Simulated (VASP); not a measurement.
Write the native input for VASP 6.6.1 that does the following.

```
Task                   : single point
Functional             : PBE
Potentials or basis    : VASP PAW PBE potentials, release 64 (P)
Cutoff                 : 520 eV
k mesh                 : 22 × 22 × 22
Occupations            : gaussian, width 0.1 eV
Spin                   : no spin polarisation
Dipole correction      : no
Further INCAR settings : ALGO = Normal; EDIFF = 1e-07; NBANDS = 8
```

The structure of P lies in POSCAR:

```
P
1.0
    2.4686649977      0.0000000000      0.0000000000
    0.0000000000      2.4686649977      0.0000000000
    0.0000000000      0.0000000000      2.4686649977
P
1
Direct
    0.0000000000      0.0000000000      0.0000000000
```

This isn't the form of P at room conditions, which is orthorhombic.

One way to write it, as run:

INCAR

```
PREC = Accurate
ENCUT = 520
EDIFF = 1E-7
ISMEAR = 0
SIGMA = 0.1
LREAL = F
LASPH = T
NELM = 60
ALGO = Normal
ISIF = 2
LWAVE = F
LCHARG = F
GGA = PE
NBANDS = 8
```

KPOINTS

```
regular mesh
0
Gamma
  22 22 22
```

Potentials or basis: VASP PAW PBE potentials, release 64 (P).

Launch:

```bash
$ cat potpaw_PBE.64/P/POTCAR > POTCAR
$ mpirun -np 1 vasp_std > vasp.out
```

It gave:

```
Pressure               : -3.3 GPa
Band gap on the k mesh : zero (an odd number of electrons rules out a gap without spin polarisation)
```

Caveat: the cell stands under tension; an odd number of electrons without spin polarisation forces a metal; a magnetic or distorted state may lie lower.

It took 11 s on 1 thread of AMD EPYC 9R45 96-Core Processor (Zen 5) (shared host), peak memory 0.11 GiB.
